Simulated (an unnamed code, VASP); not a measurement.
**One calculation of GaP, two programs**

```xyz
2
Lattice="-0.0172 2.7429 2.7601 2.7429 -0.0172 2.7601 2.7257 2.7257 0.0000" Properties=species:S:1:pos:R:3 pbc="T T T"
Ga    0.0000    0.0000    0.0000
P     1.3629    1.3629    1.3801
```

Change from the starting cell: strained cell.

Alike in both runs: task relaxation of the atoms; functional PBE; k mesh 8 × 8 × 8; occupations gaussian, width 0.02 eV; no spin polarisation.

|  | VASP | unnamed code |
| --- | --- | --- |
| version | VASP 6.6.1 | unnamed code |
| potentials or method | VASP PAW PBE potentials, release 64 (Ga_d, P), cutoff 450 eV | scalar-relativistic, plane waves, PAW |
| valence electrons in the cell | 18 | 18 |

```csv
,VASP,unnamed code,unnamed code less VASP
"gap on the k mesh at the Fermi level, each at its own relaxed structure (eV)",1.48,1.48,+0.003
```

The unnamed code's warnings: stress scf threshold loose.

Run times:

|  | VASP | unnamed code |
| --- | --- | --- |
| wall time | not given | 10 s |
| run on | 1 core | 4 threads |
| processor | Intel Xeon 8259CL | Arm Neoverse N1 |
| launch command | `mpirun -np 1 vasp_std > vasp.out` | `dft run input.yaml --threads 4 --pin off --max-ram 10240MiB --backend cpu --events-out ev --progress --plain --runs-dir out` |

Each run was timed once on a shared host, so it is rough. The unnamed code's time covers its whole relaxation, of 4 steps. The unnamed code was a development build. These times show the scale of the cost.
